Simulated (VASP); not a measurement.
Here is a VASP 6.6.1 calculation.

File POSCAR:

```
LiIn16P16
1.0
   -5.9082634700      5.9082634700     -5.9082634700
    5.9082634700      5.9082634700      5.9082634700
    5.9082634700     -5.9082634700     -5.9082634700
In P Li
16 16 1
Direct
   -0.0009031600     -0.0020462000     -0.0058372000
   -0.0009191800      0.2549352100      0.7482249600
   -0.0008927200      0.4920014500      0.4737326000
   -0.0009157900      0.7487321600      0.2436078500
    0.2456036400     -0.0017831700      0.7482203200
    0.2445462400      0.2411082000      0.4939041800
    0.2532490900      0.4953248600      0.2479485600
    0.2734584800      0.7661868000      0.0225602500
    0.4993326000     -0.0044110700      0.5022017500
    0.5036902900      0.2534321000      0.2528228200
    0.4988242500      0.4953462500      0.0019527800
    0.4945284100      0.7488575500      0.7482348700
    0.7536340500     -0.0043545100      0.2484519200
    0.7449482800      0.2411924600     -0.0061903100
    0.7247144200      0.4918025500      0.7482007000
    0.7525979500      0.7517007000      0.5017130500
   -0.0009049500      0.0061936600      0.7479249500
   -0.0009119700      0.2504497400      0.4956251400
   -0.0009001900      0.4957768500      0.2323028600
   -0.0009111700      0.7458261900     -0.0088588200
    0.2477822000     -0.0059986000      0.4971740900
    0.2499803700      0.2448891800      0.2476358800
    0.2517275600      0.5029375900      0.0007356300
    0.2420447000      0.7458688300      0.7481757000
    0.5149143000      0.0115801900      0.2636954200
    0.4987654200      0.2451312600     -0.0007892400
    0.4832646300      0.4957640200      0.7478688000
    0.4994253600      0.7454485700      0.4995343700
    0.7482248900     -0.0059761700     -0.0032363800
    0.7464349100      0.2502823900      0.7480905500
    0.7561591600      0.5029188000      0.5052306600
    0.7503905200      0.7453042800      0.2484763100
   -0.0009318400      0.5847123300      0.7481833500
```

Contents of INCAR.step1:

```
SYSTEM = LiIn16P16
PREC = Accurate
ENCUT = 650
EDIFF = 1E-5
ISMEAR = -1
SIGMA = 0.01
LREAL = Auto
LASPH = .True.
NELM = 120
ALGO = Normal
ISIF = 2
LWAVE = .True.
LCHARG = .False.
GGA = PE
NELECT = 290.0
NBANDS = 168
GGA_COMPAT = .False.
NCORE = 4
```

File INCAR.step2:

```
SYSTEM = LiIn16P16
PREC = Accurate
ENCUT = 650
EDIFF = 1E-6
ISMEAR = -1
SIGMA = 0.01
LREAL = Auto
LASPH = .True.
NELM = 120
ALGO = Normal
ISIF = 2
LWAVE = .False.
LCHARG = .False.
GGA = PE
LHFCALC = .True.
AEXX = 0.25
PRECFOCK = Fast
ISTART = 1
NELECT = 290.0
NBANDS = 168
GGA_COMPAT = .False.
NCORE = 4
```

Contents of KPOINTS:

```
Automatic mesh
0
Gamma
  1 1 1
  0 0 0
```

Potentials or basis: VASP PAW PBE potentials, release 64 (In_d, P, Li_sv).

Run with:

```sh
$ cat potpaw_PBE.64/In_d/POTCAR potpaw_PBE.64/P/POTCAR potpaw_PBE.64/Li_sv/POTCAR > POTCAR
$ cp INCAR.step1 INCAR
$ mpirun -np 4 vasp_gam > vasp.out
$ cp INCAR.step2 INCAR
$ mpirun -np 4 vasp_gam > vasp.out
```

Q: What does it give for the largest force?

A: 0.063 eV/Å.

Forces on the atoms (eV/Å):
```
In   0.011 -0.001 -0.001
In  -0.023 -0.011 -0.014
In  -0.022 -0.003 -0.006
In   0.006 -0.013 -0.022
In  -0.003  0.008  0.003
In   0.022  0.002 -0.004
In   0.003  0.003  0.021
In  -0.002  0.006 -0.018
In   0.006  0.016  0.003
In  -0.019 -0.013  0.009
In   0.006  0.001  0.019
In  -0.021  0.001 -0.010
In   0.020 -0.001  0.002
In   0.004  0.020 -0.001
In   0.002 -0.016  0.007
In   0.002  0.008  0.008
P   -0.021 -0.019 -0.022
P   -0.006  0.000 -0.003
P    0.033 -0.041 -0.035
P    0.038 -0.009 -0.004
P    0.004  0.009  0.014
P    0.004  0.007  0.000
P   -0.005 -0.006 -0.008
P   -0.002  0.031 -0.004
P   -0.035 -0.036  0.035
P    0.013  0.006  0.012
P   -0.033  0.034 -0.037
P    0.013  0.005  0.013
P    0.005  0.001  0.006
P   -0.004 -0.008 -0.007
P   -0.002 -0.005  0.031
P    0.000  0.014  0.004
Li   0.008  0.008  0.008
```

Caveat: the k points lie up to 0.75 Å⁻¹ apart; the cell carries a net charge on a neutralising background, which shifts energy and pressure; the PAW data sets were made with another functional, which shifts forces and pressure a little.

The PBE0 single point behind this (33 atoms in its input) took 11 min on 4 MPI ranks of AMD EPYC 7R43 (Zen 3). The host was shared, so the time is rough.
